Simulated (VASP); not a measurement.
# MgO (Fm-3m) in VASP: single point with LDA

Aim: the single point of MgO with LDA.

Program: VASP 6.6.1. These are calculated values, not measurements. Logs are shortened: lines on timing, memory, paths and dates and some standing lists are left out, and cuts for length are marked.

## 1. The cell of the first run

The structure is cubic, space group Fm-3m (No. 225). The conventional cell has a = 4.161 Å, b = 4.161 Å, c = 4.161 Å, α = 90.00°, β = 90.00°, γ = 90.00°. Within 2.8 Å of Mg (site symmetry m-3m) lie 6 O at 2.08 Å. Within 2.8 Å of O (site symmetry m-3m) lie 6 Mg at 2.08 Å.

## 2. Single point, LDA

INCAR

```
SYSTEM = MgO
PREC = Accurate ; ENCUT = 600
EDIFF = 1E-6 ; ISMEAR = 0
SIGMA = 0.02 ; LREAL = .False.
LASPH = .True. ; NELM = 120
ALGO = Normal ; ISIF = 2
LWAVE = .False. ; LCHARG = .False.
GGA = CA ; NBANDS = 11
GGA_COMPAT = .False.
```

KPOINTS

```
regular mesh
0
Gamma
  8 8 8
  0 0 0
```

POSCAR

```
MgO
1.0
    0.0000000000      2.0803529743      2.0803529743
    2.0803529743      0.0000000000      2.0803529743
    2.0803529743      2.0803529743      0.0000000000
Mg O
1 1
Direct
    0.0000000000      0.0000000000      0.0000000000
    0.5000000000      0.5000000000      0.5000000000
```

Potentials or basis: VASP PAW LDA potentials, release 64 (Mg, O).

Launch:

```bash
> cat potpaw_LDA.64/Mg/POTCAR potpaw_LDA.64/O/POTCAR > POTCAR
> mpirun -np 1 vasp_std > vasp.out
```

OUTCAR:

```text
SYSTEM = MgO
   PREC = Accurate
   ENCUT = 600
   EDIFF = 1E-6
   ISMEAR = 0
   LREAL = .False.
   LASPH = .True.
   NELM = 120
   ISIF = 2
   GGA = CA

 ion  position               nearest neighbor table
   1  0.000  0.000  0.000-   2 2.08   2 2.08   2 2.08   2 2.08   2 2.08   2 2.08
   2  0.500  0.500  0.500-   1 2.08   1 2.08   1 2.08   1 2.08   1 2.08   1 2.08

  LATTYP: Found a face centered cubic cell.
 ALAT       =     4.1607059486

  Lattice vectors:

 A1 = (   0.0000000000,   2.0803529743,   2.0803529743)
 A2 = (   2.0803529743,   0.0000000000,   2.0803529743)
 A3 = (   2.0803529743,   2.0803529743,   0.0000000000)

Analysis of symmetry for initial positions (statically):
=====================================================================
 Subroutine PRICEL returns:
 Original cell was already a primitive cell.

 Routine SETGRP: Setting up the symmetry group for a
 face centered cubic supercell.

 Subroutine GETGRP returns: Found 48 space group operations
 (whereof 48 operations were pure point group operations)
 out of a pool of 48 trial point group operations.

The static configuration has the point symmetry O_h .

Analysis of symmetry for dynamics (positions and initial velocities):
=====================================================================
 Subroutine PRICEL returns:
 Original cell was already a primitive cell.

 Routine SETGRP: Setting up the symmetry group for a
 face centered cubic supercell.

 Subroutine GETGRP returns: Found 48 space group operations
 (whereof 48 operations were pure point group operations)
 out of a pool of 48 trial point group operations.

The dynamic configuration has the point symmetry O_h .

 Subroutine INISYM returns: Found 48 space group operations
 (whereof 48 operations are pure point group operations),
 and found     1 'primitive' translations

----------------------------------------------------------------------------------------

                                     Primitive cell

  volume of cell :      18.0070

  direct lattice vectors                    reciprocal lattice vectors
     0.000000000  2.080352974  2.080352974    -0.240343829  0.240343829  0.240343829
     2.080352974  0.000000000  2.080352974     0.240343829 -0.240343829  0.240343829
     2.080352974  2.080352974  0.000000000     0.240343829  0.240343829 -0.240343829

  length of vectors
     2.942063391  2.942063391  2.942063391     0.416287724  0.416287724  0.416287724

  position of ions in fractional coordinates (direct lattice)
     0.000000000  0.000000000  0.000000000
     0.500000000  0.500000000  0.500000000

  ion indices of the primitive-cell ions
   primitive index   ion index
                 1           1
                 2           2

----------------------------------------------------------------------------------------

 KPOINTS: regular mesh

Automatic generation of k-mesh.
 Grid dimensions read from file:
 generate k-points for:    8    8    8

 Generating k-lattice:

  Cartesian coordinates                     Fractional coordinates (reciprocal lattice)
    -0.030042979  0.030042979  0.030042979     0.125000000  0.000000000  0.000000000
     0.030042979 -0.030042979  0.030042979     0.000000000  0.125000000  0.000000000
     0.030042979  0.030042979 -0.030042979     0.000000000  0.000000000  0.125000000

  Length of vectors
     0.052035965  0.052035965  0.052035965

  Shift w.r.t. Gamma in fractional coordinates (k-lattice)
     0.000000000  0.000000000  0.000000000

 Subroutine IBZKPT returns following result:
 ===========================================

 Found     29 irreducible k-points:

 Following reciprocal coordinates:
            Coordinates               Weight
  0.000000  0.000000  0.000000      1.000000
  0.125000  0.000000  0.000000      8.000000
  0.250000  0.000000  0.000000      8.000000
  0.375000  0.000000  0.000000      8.000000
  0.500000  0.000000  0.000000      4.000000
  0.125000  0.125000  0.000000      6.000000
[... 16 lines left out ...]
  0.500000  0.250000  0.125000     48.000000
 -0.375000  0.250000  0.125000     24.000000
 [... further k-points ...]
   k-points           NKPTS =     29   k-points in BZ     NKDIM =     29   number of bands    NBANDS=     11
   number of dos      NEDOS =    301   number of ions     NIONS =      2
   total plane-waves  NPLWV =  13824
   dimension x,y,z NGX =    24 NGY =   24 NGZ =   24
   dimension x,y,z NGXF=    48 NGYF=   48 NGZF=   48
   ions per type =               1   1
   NGX,Y,Z   is equivalent  to a cutoff of  13.56, 13.56, 13.56 a.u.
   NGXF,Y,Z  is equivalent  to a cutoff of  27.12, 27.12, 27.12 a.u.
 SYSTEM =  MgO
   PREC   = accura    normal or accurate (medium, high low for compatibility)
   ISTART =      0    job   : 0-new  1-cont  2-samecut
   ICHARG =      2    charge: 1-file 2-atom 10-const
   ISPIN  =      1    spin polarized calculation?
   LNONCOLLINEAR =      F non collinear calculations
   LSORBIT =      F    spin-orbit coupling
   LASPH  =      T    aspherical Exc in radial PAW
   ENCUT  =  600.0 eV  44.10 Ry    6.64 a.u.   5.88  5.88  5.88*2*pi/ulx,y,z
   NELM   =    120;   NELMIN=  2; NELMDL= -5     # of ELM steps
   EDIFF  = 0.1E-05   stopping-criterion for ELM
   LREAL  =      F    real-space projection
   EDIFFG = 0.1E-04   stopping-criterion for IOM
   NSW    =      0    number of steps for IOM
   IBRION =     -1    ionic relax: 0-MD 1-quasi-New 2-CG
   NFREE  =      0    steps in history (QN), initial steepest desc. (CG)
   ISIF   =      2    stress and relaxation
   ISYM   =      2    0-nonsym 1-usesym 2-fastsym
   POTIM  = 0.5000    time-step for ionic-motion
   TEBEG  =    0.0;   TEEND  =   0.0 temperature during run
   PSTRESS=    0.0 pullay stress
   NELECT =       8.0000    total number of electrons
   NUPDOWN=      -1.0000    fix difference up-down
   EMIN   =  10.00;   EMAX   =-10.00  energy-range for DOS
   EFERMI =   0.00;   METHOD = LEGACY
   ISMEAR =     0;   SIGMA  =   0.02  broadening in eV -4-tet -1-fermi 0-gaus
   EFERMI_NEDOS =   21; number of points for ismear=-14 and -15
   IALGO  =     38    algorithm
   IMIX   =      4    mixing-type and parameters
     AMIX     =   0.40;   BMIX     =  1.00
     AMIX_MAG =   1.60;   BMIX_MAG =  1.00
  volume/ion in A,a.u.               =       9.00        60.76
  Fermi-wavevector in a.u.,A,eV,Ry     =   1.249178  2.360605 21.231166  1.560447
  Thomas-Fermi vector in A             =   2.383231
   LORBIT       =      0    0 simple, 1 ext, 2 COOP (PROOUT), +10 PAW based schemes
   GGA     = CA    functional components
   LHFCALC =     F    Hartree Fock is set to
   AEXX    =    0.0000 exact exchange contribution
   IVDW    =     0    specifies the selected vdW correction
   LEPSILON=     F    determine dielectric tensor
   LRPA    =     F    only Hartree local field effects (RPA)
 non-spin polarized calculation
 Gauss-broadening in eV      SIGMA  =   0.02
  energy-cutoff  :      600.00
  volume of cell :       18.01
 maximum number of plane-waves:       620
   NGX = 11   NGY = 11   NGZ = 11

 number of electron       8.0000001 magnetization

 Free energy of the ion-electron system (eV)
  ---------------------------------------------------
  ext. energy  EPLUGINS =         0.00000000
  ---------------------------------------------------
  free energy    TOTEN  =       -13.44797182 eV

  energy without entropy =      -13.44797182  energy(sigma->0) =      -13.44797182

 E-fermi :   3.3445     XC(G=0): -11.7704

 val. band max:        3.1631732513   @ k =   0.0000   0.0000   0.0000
 cond. band min:       8.1884307332   @ k =   0.0000   0.0000   0.0000
 fundamental gap:      5.0252574819
 Fermi energy:         3.3444638543

 k-point     1 :       0.0000    0.0000    0.0000
  band No.  band energies     occupation
      1     -14.0351      2.00000
      2       3.1632      2.00000
      3       3.1632      2.00000
      4       3.1632      2.00000
      5       8.1884      0.00000
      6      18.8906      0.00000
      7      18.8906      0.00000
      8      18.8906      0.00000
      9      23.0124      0.00000
     10      24.7020      0.00000
     11      24.7020      0.00000

 k-point     2 :       0.1250    0.0000    0.0000
  band No.  band energies     occupation
      1     -13.8541      2.00000
      2       2.1846      2.00000
      3       3.0510      2.00000
      4       3.0510      2.00000
      5       9.0885      0.00000
      6      17.2291      0.00000
      7      19.2707      0.00000
      8      19.2707      0.00000
      9      23.7664      0.00000
     10      23.7664      0.00000
     11      25.2355      0.00000

 k-point     3 :       0.2500    0.0000    0.0000
  band No.  band energies     occupation
      1     -13.3800      2.00000
      2       0.3980      2.00000
      3       2.7928      2.00000
      4       2.7928      2.00000
      5      10.4828      0.00000
      6      15.7480      0.00000
      7      19.8272      0.00000
      8      19.8272      0.00000
      9      23.3729      0.00000
     10      23.3729      0.00000
     11      25.4154      0.00000

 k-point     4 :       0.3750    0.0000    0.0000
  band No.  band energies     occupation
      1     -12.8374      2.00000
      2      -1.1063      2.00000
      3       2.5505      2.00000
      4       2.5505      2.00000
      5      11.0833      0.00000
      6      15.6903      0.00000
      7      19.6999      0.00000
      8      19.6999      0.00000
      9      24.6030      0.00000
     10      24.7020      0.00000
     11      24.7020      0.00000
[... 239 lines left out ...]
 k-point    22 :       0.3750    0.2500    0.1250
  band No.  band energies     occupation
      1     -13.0389      2.00000
      2       0.0195      2.00000
      3       1.9344      2.00000
      4       2.5014      2.00000
      5      11.9061      0.00000
      6      14.5772      0.00000
      7      18.3517      0.00000
      8      20.8236      0.00000
      9      21.3263      0.00000
     10      25.7126      0.00000
     11      29.2365      0.00000

 k-point    23 :       0.5000    0.2500    0.1250
  band No.  band energies     occupation
      1     -12.6101      2.00000
      2      -0.7320      2.00000
      3       1.3243      2.00000
      4       2.2322      2.00000
      5      12.8102      0.00000
      6      14.8716      0.00000
      7      17.1949      0.00000
      8      20.4413      0.00000
      9      22.9520      0.00000
     10      25.7283      0.00000
     11      29.4178      0.00000

 k-point    24 :      -0.3750    0.2500    0.1250
  band No.  band energies     occupation
      1     -12.4173      2.00000
      2      -1.0580      2.00000
      3       1.1066      2.00000
      4       2.1060      2.00000
      5      12.9235      0.00000
      6      15.5070      0.00000
      7      16.7572      0.00000
      8      20.2006      0.00000
      9      23.8487      0.00000
     10      25.3907      0.00000
     11      29.5396      0.00000

 [... further k-points ...]

------------------------ aborting loop because EDIFF is reached ----------------------------------------

  FORCE on cell =-STRESS in cart. coord.  units (eV):
  Direction    XX          YY          ZZ          XY          YZ          ZX
  --------------------------------------------------------------------------------------
  -------------------------------------------------------------------------------------
  Total       -0.2410469     -0.2410469     -0.2410469     -0.0000000      0.0000000     -0.0000000
  in kB      -21.4472229    -21.4472229    -21.4472229     -0.0000000      0.0000000     -0.0000000
  external PRESSURE =     -21.4472229 kB  Pullay stress =       0.0000000 kB

 VOLUME and BASIS-vectors are now :
 -----------------------------------------------------------------------------
  energy-cutoff  :      600.00
  volume of cell :       18.01
      direct lattice vectors                 reciprocal lattice vectors
     0.000000000  2.080352974  2.080352974    -0.240343829  0.240343829  0.240343829
     2.080352974  0.000000000  2.080352974     0.240343829 -0.240343829  0.240343829
     2.080352974  2.080352974  0.000000000     0.240343829  0.240343829 -0.240343829

 POSITION                                       TOTAL-FORCE (eV/Angst)
 -----------------------------------------------------------------------------------
      0.00000      0.00000      0.00000        -0.000000      0.000000      0.000000
      2.08035      2.08035      2.08035         0.000000      0.000000      0.000000
 -----------------------------------------------------------------------------------
    total drift:                               -0.000000     -0.000000      0.000000

  FREE ENERGIE OF THE ION-ELECTRON SYSTEM (eV)
  ---------------------------------------------------
  free  energy   TOTEN  =       -13.4479718155 eV

  energy  without entropy=      -13.4479718155  energy(sigma->0) =      -13.44797182
```

It took 4.2 s on 1 thread of Intel Xeon 8481C, shared host; peak memory 0.13 GiB.

Results:

```
Free energy            : -13.4480 eV
Pressure               : -2.1 GPa
Band gap on the k mesh : 5.03 eV
```

A hybrid or GW would open this gap; LDA tends to underestimate it.
